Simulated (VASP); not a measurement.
Input of a VASP 6.6.1 run:

The input INCAR:

```
SYSTEM = Cu
PREC = Accurate
ENCUT = 600
EDIFF = 1E-7
ISMEAR = -1
SIGMA = 0.08
LREAL = .False.
LASPH = .True.
NELM = 120
ALGO = Normal
ISIF = 3
LWAVE = .False.
LCHARG = .False.
IBRION = 2
NSW = 60
EDIFFG = -0.005
GGA_COMPAT = .False.
NELMIN = 4
```

File KPOINTS:

```
Automatic mesh
0
Gamma
  21 21 21
  0 0 0
```

Contents of POSCAR:

```
Cu
1.0
    0.0000000000      1.8074791684      1.8074791684
    1.8074791684      0.0000000000      1.8074791684
    1.8074791684      1.8074791684      0.0000000000
Cu
1
Direct
    0.0000000000      0.0000000000      0.0000000000
```

Potentials or basis: VASP PAW LDA potentials, release 64 (Cu).

Run with:

```console
$ cat potpaw_LDA.64/Cu/POTCAR > POTCAR
$ mpirun -np 1 vasp_std > vasp.out
```

Predict the band gap on the k mesh.

zero (an odd number of electrons rules out a gap without spin polarisation).

Predict the relaxed volume.

10.94 Å³/atom.

Estimate the relaxed cell.

a = 2.492 Å, b = 2.492 Å, c = 2.492 Å, α = 60.00°, β = 60.00°, γ = 60.00°.

Estimate the space group after relaxing (to 0.1 Å).

Fm-3m (No. 225).

Final structure:
```
CELL_PARAMETERS angstrom
0.00000 1.76188 1.76188
1.76188 0.00000 1.76188
1.76188 1.76188 0.00000
ATOMIC_POSITIONS crystal
Cu 0.00000 0.00000 0.00000
```

Run time: the LDA cell relaxation behind this needed 62 s (wall time) on one MPI rank of Intel Xeon 8481C. The host was shared with other jobs.
